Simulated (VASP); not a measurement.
A run of VASP 6.6.1 is set up as follows.

Contents of INCAR:

```
SYSTEM = Si30Ge
PREC = Accurate ; ENCUT = 410
EDIFF = 1E-6 ; ISMEAR = -1
SIGMA = 0.01 ; LREAL = Auto
LASPH = .True. ; NELM = 200
ALGO = Normal ; ISIF = 2
LWAVE = .False. ; LCHARG = .False.
ISPIN = 2 ; MAGMOM = 0.02 0 0.01 0.01 0.01 0.01 0.01 0.02 0.01 0.06 0 0.01 0 0.01 0.01 0.02 0.01 0.01 0.01 0.01 0.01 0.01 0.08 0.01 0.01 0.01 0 0 0 0.01 0.02
LORBIT = 11 ; NUPDOWN = 1.0
GGA = PE ; NBANDS = 92
NELECT = 135.0 ; GGA_COMPAT = .False.
```

The input KPOINTS:

```
regular mesh
0
Gamma
  1 1 1
  0 0 0
```

Contents of POSCAR:

```
Si30Ge
1.0
   -5.4697269700      5.4697269700      5.4697269700
    5.4697269700     -5.4697269700      5.4697269700
    5.4697269700      5.4697269700     -5.4697269700
Si Ge
30 1
Direct
    0.0120210753      0.0222693931      0.2577162458
   -0.0380353537      0.2264194368     -0.0370063261
    0.0388591608      0.5000543016      0.7483261089
   -0.0071570300      0.7506996277      0.5126418586
    0.2555578199      0.0234848102      0.0122931182
    0.2595706345      0.2472301648      0.7420266171
    0.2356735550      0.7735267269      0.2367520366
    0.4897035107     -0.0221484547      0.7354386283
    0.5838761272      0.3407490923      0.5845711345
    0.4413990887      0.4999627065      0.2639985520
    0.5122279440      0.7527371151     -0.0052751262
    0.7320482397     -0.0233976944      0.4888596843
    0.7422400647      0.2493657375      0.2620543965
    0.7434996339      0.5000774289      0.0367159094
    0.7434424099      0.6594586932      0.7441163009
   -0.0057961760     -0.0008264581      0.4960315231
   -0.0144149791      0.2525553849      0.2280071760
   -0.0223965475      0.5001028415     -0.0188879629
    0.0199154365      0.7480769191      0.7689013589
    0.2880081599      0.0652680658      0.2882991251
    0.2288529221      0.2551142877     -0.0129725854
    0.2896317328      0.4999478064      0.7222401633
    0.2330366775      0.7474125349      0.4755784913
    0.4951700542      0.0009571776     -0.0030768446
    0.5182832737      0.2511212182      0.7709784278
    0.4738233762      0.7448445823      0.2319499688
    0.7224883475     -0.0654647850      0.7229008910
    0.7718435533      0.2520796756      0.5209789292
    0.7175067460      0.5000142631      0.2890349936
    0.7671987145      0.7490843734      0.0200191894
    0.2741781278      0.4999582273      0.4374202795
```

Potentials or basis: VASP PAW PBE potentials, release 64 (Si, Ge_d).

Command:

```console
$ cat potpaw_PBE.64/Si/POTCAR potpaw_PBE.64/Ge_d/POTCAR > POTCAR
$ mpirun -np 1 vasp_gam > vasp.out
```

Estimate the largest force.

0.027 eV/Å.

Forces in eV/Å, atoms in the order of the input:
```
Si  -0.005 -0.005  0.001
Si   0.000  0.008 -0.003
Si   0.002  0.007 -0.001
Si  -0.004 -0.011  0.006
Si   0.000 -0.003 -0.001
Si   0.007 -0.004  0.002
Si   0.000  0.007  0.001
Si  -0.001  0.000  0.005
Si  -0.021  0.002 -0.010
Si  -0.018  0.003  0.019
Si  -0.002 -0.003 -0.004
Si   0.001 -0.002 -0.001
Si  -0.008 -0.010  0.005
Si  -0.001  0.004  0.002
Si   0.010 -0.003  0.018
Si   0.000  0.013  0.001
Si   0.006 -0.009 -0.018
Si  -0.002  0.007  0.001
Si  -0.012 -0.006 -0.007
Si   0.001  0.002 -0.005
Si  -0.004  0.004  0.007
Si   0.010 -0.007 -0.010
Si   0.016 -0.012 -0.004
Si   0.002  0.011 -0.003
Si   0.003 -0.007 -0.007
Si  -0.005  0.001  0.005
Si   0.003  0.005  0.004
Si   0.007 -0.008  0.011
Si  -0.001  0.015 -0.003
Si   0.006 -0.005 -0.004
Ge   0.009  0.006 -0.006
```

Caveat: the k points lie up to 0.81 Å⁻¹ apart, too coarse for converged energies, forces and pressures; the cell carries a net charge on a neutralising background, which shifts energy and pressure; the total moment is fixed, so each spin has its own Fermi level and the state may be an excited one.

The PBE single point behind this (31 atoms in its input) took 1.7 min (wall time) on one MPI rank of Intel Xeon 8481C. The host was shared with other jobs.
